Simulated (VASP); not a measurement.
A run of VASP 6.6.1 is set up as follows.

The input INCAR:

```
SYSTEM = Zr
PREC = Accurate
ENCUT = 500
EDIFF = 1E-6
ISMEAR = 0
SIGMA = 0.1
LREAL = .FALSE.
LASPH = .TRUE.
NELM = 120
ALGO = Normal
ISIF = 2
LWAVE = .FALSE.
LCHARG = .FALSE.
NBANDS = 19
GGA_COMPAT = .FALSE.
```

The input KPOINTS:

```
regular mesh
0
G
  15 15 8
  0 0 0
```

The input POSCAR:

```
Zr
1.0
    3.1427910601      0.0000000000      0.0000000000
   -1.5713955300      2.7217368968      0.0000000000
    0.0000000000      0.0000000000      5.0911876870
Zr
2
Direct
    0.3333333333      0.6666666667      0.2500000000
    0.6666666667      0.3333333333      0.7500000000
```

Potentials or basis: VASP PAW LDA potentials, release 64 (Zr_sv).

Run with:

```console
$ cat potpaw_LDA.64/Zr_sv/POTCAR > POTCAR
$ mpirun -np 1 vasp_std > vasp.out
```

Q: Predict the band gap on the k mesh.

A: Zero (bands 12 and 13 overlap by 1.35 eV).

Q: Predict the pressure.

A: 0.1 GPa.

Stress tensor (GPa, compression positive):
```
0.09 0.00 0.00
0.00 0.09 0.00
0.00 0.00 0.17
```

The LDA single point behind this (2 atoms in its input) needed 58 s (wall time) on one MPI rank of Intel Xeon (Emerald Rapids). The host was shared with other jobs.
